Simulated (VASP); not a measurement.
Here is a VASP 6.6.1 calculation.

The input INCAR:

```
ALGO = Fast
EDIFF = 1E-6
ENCUT = 520
GGA = PS
ISIF = 2
ISMEAR = 0
LASPH = True
LCHARG = False
LREAL = False
LWAVE = False
NBANDS = 24
NELM = 80
PREC = Accurate
SIGMA = 0.15
```

Contents of KPOINTS:

```
k-points
0
Gamma
  14 14 14
```

File POSCAR:

```
AlNi3
1.0
   -0.3208039228      2.5710583618      2.5710583618
    2.5710583618     -0.3208039228      2.5710583618
    2.5710583618      2.5710583618     -0.3208039228
Al Ni
1 3
Direct
    0.5000000000      0.5000000000      0.5000000000
    0.2500000000      0.2500000000      0.2500000000
    0.0000000000      0.0000000000      0.0000000000
    0.7500000000      0.7500000000      0.7500000000
```

Potentials or basis: VASP PAW PBE potentials, release 64 (Al, Ni).

The run is started by

```sh
$ cat potpaw_PBE.64/Al/POTCAR potpaw_PBE.64/Ni/POTCAR > POTCAR
$ mpirun -np 1 vasp_std > vasp.out
```

(1) What does it give for the largest force?

(2) What does it give for the pressure?

(3) Predict the band gap on the k mesh.

## Answers

(1) 0.435 eV/Å.

(2) 31.3 GPa.

(3) zero (an odd number of electrons rules out a gap without spin polarisation).

Caveat: the cell stands under pressure; the PAW data sets were made with another functional, which shifts forces and pressure a little.

The PBEsol single point behind this (4 atoms in its input) took 3.8 min of wall time on one MPI rank of Intel Xeon Platinum 8488C (Sapphire Rapids). The host was shared, so the time is rough.
